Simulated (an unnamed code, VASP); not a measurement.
## Lu3AlN4: VASP beside the unnamed code

```
Lu Al N
1.0
     3.31014    0.00000    0.00000
     0.00000    3.31014    0.00000
     0.00000    0.00000    9.16732
Lu Al N
3 1 4
Direct
  0.50000 0.50000 0.23684
  0.50000 0.50000 0.76316
  0.00000 0.00000 0.50000
  0.00000 0.00000 0.00000
  0.00000 0.00000 0.76965
  0.00000 0.00000 0.23035
  0.50000 0.50000 0.00000
  0.50000 0.50000 0.50000
```

Alike in both runs: task single point; functional PBE; k mesh 6 × 6 × 4; occupations gaussian, width 0.2 eV; no spin polarisation.

```csv
,VASP,unnamed code
version,VASP 6.6.1,unnamed code
potentials or method,"VASP PAW PBE potentials, release 64 (Lu, Al, N)","scalar-relativistic, plane waves, PAW"
plane-wave cutoff (eV),600,420
valence electrons in the cell,98,98
```

The unnamed code gave:

| Item | Value |
| --- | --- |
| gap on the k mesh at the Fermi level (eV) | 0.09 |
| least direct gap on the mesh (eV) | 0.09 |
| pressure (GPa) | 0.0 |
| traceless stress, the component that is largest in VASP (GPa) | -0.08 |
| rms of the force components (eV/Å) | 0.009 |

Question: Which values does VASP return?

Answer: gap on the k mesh at the Fermi level (eV): 0.09; least direct gap on the mesh (eV): 0.09; pressure (GPa): 0.9; traceless stress, the component that is largest in VASP (GPa): -0.09; rms of the force components (eV/Å): 0.022.

Atom by atom the forces differ by 0.013 eV/Å (rms over components). The functional is the same, so the differences come from potentials, cutoffs and numerics.

Neither program's run includes spin-orbit coupling.

Cost of the runs:

|  | VASP | unnamed code |
| --- | --- | --- |
| wall time | not given | 10 s |
| run on | 1 core | 1 thread |
| processor | virtual AMD Turin | AMD EPYC 7R43 (Zen 3) |
| launch command | `mpirun -np 1 vasp_std > vasp.out` | `dft run input.yaml --threads 1 --pin off --max-ram 2560MiB --backend cpu --events-out ev --progress --plain --runs-dir out` |

Each time is that of a single run on a host shared with other jobs, which can slow it. A time includes anything else that the run computed. The unnamed code was a development build.
